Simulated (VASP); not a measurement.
# HgTe in VASP: notebook

Runs on HgTe. Level: PBE. Tasks: relaxation of the atoms.

All numbers are computed with VASP 6.6.1; they aren't measurements. Logs are shortened: lines on timing, memory, paths and dates and some standing lists are left out, and cuts for length are marked.

## Step 1: The cell of the first run

It takes space group I-4m2 (No. 119, tetragonal). Conventional cell: a = 4.559 Å, b = 4.559 Å, c = 6.511 Å, α = 90.00°, β = 90.00°, γ = 90.00°. Within 3.7 Å of Hg (site symmetry -4m2) lie 4 Te at 2.80 Å. Te (site symmetry -4m2) has 4 Hg at 2.80 Å within 3.7 Å.

## Step 2: Relaxation of the atoms, PBE (z stretched by +1 %)

INCAR

```
  PREC = Accurate
  ENCUT = 520
  EDIFF = 1E-6
  ISMEAR = -1
  SIGMA = 0.05
  LREAL = F
  LASPH = T
  NELM = 100
  ALGO = Normal
  ISIF = 2
  LWAVE = F
  LCHARG = F
  GGA = PE
  IBRION = 2
  NSW = 80
  EDIFFG = -0.02
  KPAR = 4
```

KPOINTS

```
regular mesh
0
Gamma
  13 13 13
```

POSCAR

```
HgTe
1.0
    0.0000000000      3.2235000000      3.2557350000
    3.2235000000      0.0000000000      3.2557350000
    3.2235000000      3.2235000000      0.0000000000
Hg Te
1 1
Direct
    0.0000000000      0.0000000000      0.0000000000
    0.2500000000      0.2500000000      0.2500000000
```

Potentials or basis: VASP PAW PBE potentials, release 64 (Hg, Te).

Launch:

```
$ cat potpaw_PBE.64/Hg/POTCAR potpaw_PBE.64/Te/POTCAR > POTCAR
$ mpirun -np 4 vasp_std > vasp.out
```

OUTCAR:

```text
PREC = Accurate
   ENCUT = 520
   EDIFF = 1E-6
   ISMEAR = -1
   LREAL = F
   LASPH = T
   NELM = 100
   ISIF = 2
   GGA = PE
   IBRION = 2
   NSW = 80
   EDIFFG = -0.02

 ion  position               nearest neighbor table
   1  0.000  0.000  0.000-   2 2.80   2 2.80   2 2.80   2 2.80
   2  0.250  0.250  0.250-   1 2.80   1 2.80   1 2.80   1 2.80

  LATTYP: Found a body centered tetragonal cell.
 ALAT       =     4.5587174183
 C/A-ratio  =     1.4283556980

  Lattice vectors:

 A1 = (  -3.2235000000,   0.0000000000,   3.2557350000)
 A2 = (   3.2235000000,   0.0000000000,   3.2557350000)
 A3 = (   0.0000000000,   3.2235000000,  -3.2557350000)

Analysis of symmetry for initial positions (statically):
=====================================================================
 Subroutine PRICEL returns:
 Original cell was already a primitive cell.

 Routine SETGRP: Setting up the symmetry group for a
 body centered tetragonal supercell.

 Subroutine GETGRP returns: Found  8 space group operations
 (whereof  8 operations were pure point group operations)
 out of a pool of 16 trial point group operations.

The static configuration has the point symmetry D_2d.

Analysis of symmetry for dynamics (positions and initial velocities):
=====================================================================
 Subroutine PRICEL returns:
 Original cell was already a primitive cell.

 Routine SETGRP: Setting up the symmetry group for a
 body centered tetragonal supercell.

 Subroutine GETGRP returns: Found  8 space group operations
 (whereof  8 operations were pure point group operations)
 out of a pool of 16 trial point group operations.

The dynamic configuration has the point symmetry D_2d.

 Subroutine INISYM returns: Found  8 space group operations
 (whereof  8 operations are pure point group operations),
 and found     1 'primitive' translations

----------------------------------------------------------------------------------------

                                     Primitive cell

  volume of cell :      67.6604

  direct lattice vectors                    reciprocal lattice vectors
     0.000000000  3.223500000  3.255735000    -0.155110904  0.155110904  0.153575153
     3.223500000  0.000000000  3.255735000     0.155110904 -0.155110904  0.153575153
     3.223500000  3.223500000  0.000000000     0.155110904  0.155110904 -0.153575153

  length of vectors
     4.581567706  4.581567706  4.558717418     0.267776236  0.267776236  0.267776236

  position of ions in fractional coordinates (direct lattice)
     0.000000000  0.000000000  0.000000000
     0.250000000  0.250000000  0.250000000

  ion indices of the primitive-cell ions
   primitive index   ion index
                 1           1
                 2           2

----------------------------------------------------------------------------------------

 KPOINTS: regular mesh

Automatic generation of k-mesh.
 Grid dimensions read from file:
 generate k-points for:   13   13   13

 Generating k-lattice:

  Cartesian coordinates                     Fractional coordinates (reciprocal lattice)
    -0.011931608  0.011931608  0.011813473     0.076923077  0.000000000  0.000000000
     0.011931608 -0.011931608  0.011813473     0.000000000  0.076923077  0.000000000
     0.011931608  0.011931608 -0.011813473     0.000000000  0.000000000  0.076923077

  Length of vectors
     0.020598172  0.020598172  0.020598172

  Shift w.r.t. Gamma in fractional coordinates (k-lattice)
     0.000000000  0.000000000  0.000000000

 Subroutine IBZKPT returns following result:
 ===========================================

 Found    196 irreducible k-points:

 Following reciprocal coordinates:
            Coordinates               Weight
  0.000000  0.000000  0.000000      1.000000
  0.076923  0.000000  0.000000      8.000000
  0.153846  0.000000  0.000000      8.000000
  0.230769  0.000000  0.000000      8.000000
  0.307692  0.000000  0.000000      8.000000
  0.384615  0.000000  0.000000      8.000000
[... 16 lines left out ...]
  0.384615  0.153846  0.000000      8.000000
  0.461538  0.153846  0.000000      8.000000
 [... further k-points ...]
   k-points           NKPTS =    196   k-points in BZ     NKDIM =    196   number of bands    NBANDS=     13
   number of dos      NEDOS =    301   number of ions     NIONS =      2
   total plane-waves  NPLWV =  46656
   dimension x,y,z NGX =    36 NGY =   36 NGZ =   36
   dimension x,y,z NGXF=    72 NGYF=   72 NGZF=   72
   ions per type =               1   1
   NGX,Y,Z   is equivalent  to a cutoff of  13.06, 13.06, 13.13 a.u.
   NGXF,Y,Z  is equivalent  to a cutoff of  26.13, 26.13, 26.26 a.u.
 SYSTEM =  unknown system
   PREC   = accura    normal or accurate (medium, high low for compatibility)
   ISTART =      0    job   : 0-new  1-cont  2-samecut
   ICHARG =      2    charge: 1-file 2-atom 10-const
   ISPIN  =      1    spin polarized calculation?
   LNONCOLLINEAR =      F non collinear calculations
   LSORBIT =      F    spin-orbit coupling
   LASPH  =      T    aspherical Exc in radial PAW
   ENCUT  =  520.0 eV  38.22 Ry    6.18 a.u.   8.52  8.52  8.48*2*pi/ulx,y,z
   NELM   =    100;   NELMIN=  2; NELMDL= -5     # of ELM steps
   EDIFF  = 0.1E-05   stopping-criterion for ELM
   LREAL  =      F    real-space projection
   EDIFFG = -.2E-01   stopping-criterion for IOM
   NSW    =     80    number of steps for IOM
   IBRION =      2    ionic relax: 0-MD 1-quasi-New 2-CG
   NFREE  =      1    steps in history (QN), initial steepest desc. (CG)
   ISIF   =      2    stress and relaxation
   ISYM   =      2    0-nonsym 1-usesym 2-fastsym
   POTIM  = 0.5000    time-step for ionic-motion
   TEBEG  =    0.0;   TEEND  =   0.0 temperature during run
   PSTRESS=    0.0 pullay stress
   NELECT =      18.0000    total number of electrons
   NUPDOWN=      -1.0000    fix difference up-down
   EMIN   =  10.00;   EMAX   =-10.00  energy-range for DOS
   EFERMI =   0.00;   METHOD = LEGACY
   ISMEAR =    -1;   SIGMA  =   0.05  broadening in eV -4-tet -1-fermi 0-gaus
   EFERMI_NEDOS =   21; number of points for ismear=-14 and -15
   IALGO  =     38    algorithm
   IMIX   =      4    mixing-type and parameters
     AMIX     =   0.40;   BMIX     =  1.00
     AMIX_MAG =   1.60;   BMIX_MAG =  1.00
  volume/ion in A,a.u.               =      33.83       228.30
  Fermi-wavevector in a.u.,A,eV,Ry     =   1.052901  1.989694 15.083425  1.108600
  Thomas-Fermi vector in A             =   2.188002
   LORBIT       =      0    0 simple, 1 ext, 2 COOP (PROOUT), +10 PAW based schemes
   GGA     = PE    functional components
   LHFCALC =     F    Hartree Fock is set to
   AEXX    =    0.0000 exact exchange contribution
   IVDW    =     0    specifies the selected vdW correction
   LEPSILON=     F    determine dielectric tensor
   LRPA    =     F    only Hartree local field effects (RPA)
 conjugate gradient relaxation of ions
 non-spin polarized calculation
  energy-cutoff  :      520.00
  volume of cell :       67.66
 maximum number of plane-waves:      1843
 NGX is ok and might be reduce to    36

 number of electron      18.0000001 magnetization

 Free energy of the ion-electron system (eV)
  ---------------------------------------------------
  ext. energy  EPLUGINS =         0.00000000
  ---------------------------------------------------
  free energy    TOTEN  =        -3.58884913 eV

  energy without entropy =       -3.58863372  energy(sigma->0) =       -3.58874142

 E-fermi :   3.1849     XC(G=0):  -8.7345

 val. band max:        3.0861864124   @ k =   0.0000   0.0000   0.0000
 cond. band min:       3.4742728373   @ k =   0.0769   0.0000   0.0000
 fundamental gap:      0.3880864249
 Fermi energy:         3.1849095484

 k-point     1 :       0.0000    0.0000    0.0000
  band No.  band energies     occupation
      1      -8.8973      2.00000
      2      -4.2681      2.00000
      3      -4.2656      2.00000
      4      -4.2656      2.00000
      5      -3.7424      2.00000
      6      -3.7355      2.00000
      7       2.3443      2.00000
      8       3.0512      1.87108
      9       3.0862      1.75618
     10       3.0862      1.75618
     11       7.3093      0.00000
     12       7.3093      0.00000
     13       7.3106      0.00000

 k-point     2 :       0.0769    0.0000    0.0000
  band No.  band energies     occupation
      1      -8.8675      2.00000
      2      -4.2596      2.00000
      3      -4.2571      2.00000
      4      -4.2557      2.00000
      5      -3.7432      2.00000
      6      -3.7367      2.00000
      7       1.7751      2.00000
      8       2.9917      1.95890
      9       3.0168      1.93303
     10       3.4743      0.00611
     11       7.2309      0.00000
     12       7.4047      0.00000
     13       7.4049      0.00000

 k-point     3 :       0.1538    0.0000    0.0000
  band No.  band energies     occupation
      1      -8.7834      2.00000
      2      -4.2366      2.00000
      3      -4.2342      2.00000
      4      -4.2194      2.00000
      5      -3.7445      2.00000
      6      -3.7388      2.00000
      7       0.8757      2.00000
      8       2.8085      1.99893
      9       2.8373      1.99809
     10       3.8450      0.00000
     11       7.3146      0.00000
     12       7.6367      0.00000
     13       7.6413      0.00000
[... 305 lines left out ...]
 k-point    23 :       0.3846    0.1538    0.0000
  band No.  band energies     occupation
      1      -8.4117      2.00000
      2      -4.1571      2.00000
      3      -4.1102      2.00000
      4      -3.9319      2.00000
      5      -3.7186      2.00000
      6      -3.7093      2.00000
      7      -1.2948      2.00000
      8       1.5190      2.00000
      9       1.8240      2.00000
     10       4.8892      0.00000
     11       7.1958      0.00000
     12       8.7049      0.00000
     13       8.8960      0.00000

 k-point    24 :       0.4615    0.1538    0.0000
  band No.  band energies     occupation
      1      -8.3174      2.00000
      2      -4.1379      2.00000
      3      -4.0971      2.00000
      4      -3.8079      2.00000
      5      -3.7105      2.00000
      6      -3.5763      2.00000
      7      -1.9420      2.00000
      8       1.2491      2.00000
      9       1.7787      2.00000
     10       4.8440      0.00000
     11       7.4779      0.00000
     12       8.8237      0.00000
     13       9.2287      0.00000

 [... further k-points ...]

------------------------ aborting loop because EDIFF is reached ----------------------------------------

  FORCE on cell =-STRESS in cart. coord.  units (eV):
  Direction    XX          YY          ZZ          XY          YZ          ZX
  --------------------------------------------------------------------------------------
  -------------------------------------------------------------------------------------
  Total        1.5389148      1.5389148      1.4854188      0.0000000     -0.0000000      0.0000000
  in kB       36.4410409     36.4410409     35.1742705      0.0000000     -0.0000000      0.0000000
  external PRESSURE =      36.0187841 kB  Pullay stress =       0.0000000 kB

 VOLUME and BASIS-vectors are now :
 -----------------------------------------------------------------------------
  energy-cutoff  :      520.00
  volume of cell :       67.66
      direct lattice vectors                 reciprocal lattice vectors
     0.000000000  3.223500000  3.255735000    -0.155110904  0.155110904  0.153575153
     3.223500000  0.000000000  3.255735000     0.155110904 -0.155110904  0.153575153
     3.223500000  3.223500000  0.000000000     0.155110904  0.155110904 -0.153575153

 POSITION                                       TOTAL-FORCE (eV/Angst)
 -----------------------------------------------------------------------------------
      0.00000      0.00000      0.00000        -0.000000     -0.000000      0.000000
      1.61175      1.61175      1.62787         0.000000      0.000000     -0.000000
 -----------------------------------------------------------------------------------
    total drift:                               -0.000000     -0.000000     -0.000000

  FREE ENERGIE OF THE ION-ELECTRON SYSTEM (eV)
  ---------------------------------------------------
  free  energy   TOTEN  =        -3.5888491255 eV

  energy  without entropy=       -3.5886337182  energy(sigma->0) =       -3.58874142

 reached required accuracy - stopping structural energy minimisation
```

Run time: 38 s. Hardware: 4 MPI ranks of Intel Xeon Platinum 8259CL at 2.50GHz (Skylake/Cascade Lake), shared host; peak memory 0.35 GiB.

What came out:

```
Free energy             : -3.5888 eV
Pressure after relaxing : 3.6 GPa
Band gap on the k mesh  : zero (filled and empty bands touch)
```

Final structure:
```
Hg Te
1.0
     0.00000    3.22350    3.25574
     3.22350    0.00000    3.25574
     3.22350    3.22350    0.00000
Hg Te
1 1
Direct
  0.00000 0.00000 0.00000
  0.25000 0.25000 0.25000
```

Levels at points of the mesh, in eV from the Fermi level:
```
           k point  band 7  band 8  band 9  band 10  band 11  band 12
(0.00, 0.00, 0.00)   -0.84   -0.13   -0.10    -0.10     4.12     4.12
```

Caveat: the cell differs from its parent crystal (z stretched by +1 %); semilocal functionals underestimate gaps, and a narrow one can read as zero; spin-orbit coupling is left out, which moves the levels of the heavy elements.

## Step 3: Relaxation of the atoms, PBE

This run uses another cell than the first one, of 33.50 Å³/atom.

INCAR

```
SYSTEM = HgTe
  PREC = Accurate
  ENCUT = 520
  EDIFF = 1E-6
  ISMEAR = -1
  SIGMA = 0.05
  LREAL = .FALSE.
  LASPH = .TRUE.
  NELM = 100
  ALGO = Normal
  ISIF = 2
  LWAVE = .FALSE.
  LCHARG = .FALSE.
  GGA = PE
  IBRION = 2
  NSW = 80
  EDIFFG = -0.02
```

KPOINTS

```
regular mesh
0
G
  13 13 13
  0 0 0
```

POSCAR

```
HgTe
1.0
    0.0000000000      3.2235000000      3.2235000000
    3.2235000000      0.0000000000      3.2235000000
    3.2235000000      3.2235000000      0.0000000000
Hg Te
1 1
Direct
    0.0000000000      0.0000000000      0.0000000000
    0.2500000000      0.2500000000      0.2500000000
```

Potentials or basis: VASP PAW PBE potentials, release 64 (Hg, Te).

Launch:

```
$ cat potpaw_PBE.64/Hg/POTCAR potpaw_PBE.64/Te/POTCAR > POTCAR
$ mpirun -np 1 vasp_std > vasp.out
```

Run time: 49 s. Hardware: 1 thread of Intel Xeon Platinum 8488C (Sapphire Rapids), shared host; peak memory 0.26 GiB.

It converged, with:

```
Free energy             : -3.5727 eV
Pressure after relaxing : 4.1 GPa
Band gap on the k mesh  : zero (filled and empty bands touch)
```

Final structure:
```
CELL_PARAMETERS angstrom
0.00000 3.22350 3.22350
3.22350 0.00000 3.22350
3.22350 3.22350 0.00000
ATOMIC_POSITIONS crystal
Hg 0.00000 0.00000 0.00000
Te 0.25000 0.25000 0.25000
```

Levels at points of the mesh, in eV from the Fermi level:
```csv
k point,band 5,band 6,band 7,band 8,band 9,band 10,band 11,band 12,band 13
"(0.00, 0.00, 0.00)",-6.97,-6.97,-0.81,-0.11,-0.11,-0.11,4.11,4.11,4.11
```

Caveat: the relaxation stopped at its first step, so nothing moved; semilocal functionals underestimate gaps, and a narrow one can read as zero; spin-orbit coupling is left out, which moves the levels of the heavy elements.

The gap in the log of VASP goes by the Fermi energy; the results here count the filled bands.